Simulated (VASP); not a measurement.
## SnSe2: single point with revPBE+D3(BJ)

The system is SnSe2, a slab with vacuum.

```xyz
3
Lattice="3.7768 0.0000 0.0000 -1.8884 3.2708 0.0000 0.0000 0.0000 24.5400" Properties=species:S:1:pos:R:3 pbc="T T T"
Se    0.0000    2.1805    7.6330
Se    1.8884    1.0903   10.8613
Sn    0.0000    0.0000    9.2477
```

```json
{
 "Program": "VASP 6.6.1",
 "Task": "single point",
 "Functional": "revPBE",
 "Dispersion": "D3(BJ)",
 "Potentials or basis": "VASP PAW PBE potentials, release 64 (Se, Sn_d)",
 "Cutoff": "400 eV",
 "k mesh": "12 × 12 × 1",
 "Occupations": "gaussian, width 0.04 eV",
 "Spin": "no spin polarisation"
}
```

```json
{
  "Largest force": "0.044 eV/Å",
  "Band gap on the k mesh": "0.77 eV (least direct gap 1.16 eV)",
  "Dispersion energy per atom": "-0.511 eV"
}
```

Forces in eV/Å, atoms in the order of the input:
```
Se   0.000  0.000 -0.037
Se   0.000  0.000  0.044
Sn   0.000  0.000 -0.007
```

Levels at points of the mesh, in eV from the valence-band top:
```csv
k point,band 10,band 11,band 12,band 13,band 14,band 15,band 16,band 17
"(0.00, 0.00, 0.00)",-0.44,-0.44,-0.06,-0.06,1.75,3.28,4.72,4.72
"(0.50, 0.00, 0.00)",-2.50,-2.22,-0.90,-0.39,0.77,4.10,5.22,5.51
```

Wall time 2.9 min on 1 thread of Intel(R) Xeon(R) Processor (Emerald Rapids), on a shared host, peak memory 0.35 GiB.

Caveat: semilocal functionals underestimate gaps, and a narrow one can read as zero; the PAW data sets were made with another functional, which shifts forces and pressure a little; spin-orbit coupling is left out, which moves the levels of the heavy elements.
